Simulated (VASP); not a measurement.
A run of VASP 6.6.1:

File INCAR:

```
SYSTEM = P3N4
  PREC = Accurate
  ENCUT = 600
  EDIFF = 1E-6
  ISMEAR = -1
  SIGMA = 0.1
  LREAL = .False.
  LASPH = .True.
  NELM = 120
  ALGO = Normal
  ISIF = 2
  LWAVE = .False.
  LCHARG = .False.
  GGA = PE
  NBANDS = 48
  GGA_COMPAT = .False.
```

File KPOINTS:

```
Automatic mesh
0
Gamma
  7 7 7
  0 0 0
```

File POSCAR:

```
P3N4
1.0
    0.0000000000      3.9703190000      3.9703190000
    3.9703190000      0.0000000000      3.9703190000
    3.9703190000      3.9703190000      0.0000000000
P N
6 8
Direct
    0.6250000000      0.6250000000      0.6250000000
    0.1250000000      0.6250000000      0.6250000000
    0.6250000000      0.6250000000      0.1250000000
    0.6250000000      0.1250000000      0.6250000000
    0.0000000000      0.0000000000      0.0000000000
    0.2500000000      0.2500000000      0.2500000000
    0.3808000000      0.3808000000      0.3808000000
    0.3924000000      0.8692000000      0.8692000000
    0.3808000000      0.3808000000      0.8576000000
    0.8692000000      0.3924000000      0.8692000000
    0.8576000000      0.3808000000      0.3808000000
    0.8692000000      0.8692000000      0.8692000000
    0.3808000000      0.8576000000      0.3808000000
    0.8692000000      0.8692000000      0.3924000000
```

Potentials or basis: VASP PAW PBE potentials, release 64 (P, N).

Run with:

```console
$ cat potpaw_PBE.64/P/POTCAR potpaw_PBE.64/N/POTCAR > POTCAR
$ mpirun -np 1 vasp_std > vasp.out
```

Hardware: 1 thread of Intel(R) Xeon(R) Processor (Emerald Rapids), with other jobs on the host.

Estimate the wall time of this run.

It took 3.6 min on 1 thread of Intel(R) Xeon(R) Processor (Emerald Rapids), with other jobs on the host, peak memory 0.36 GiB. Counts: scf iterations 13, k points 20.
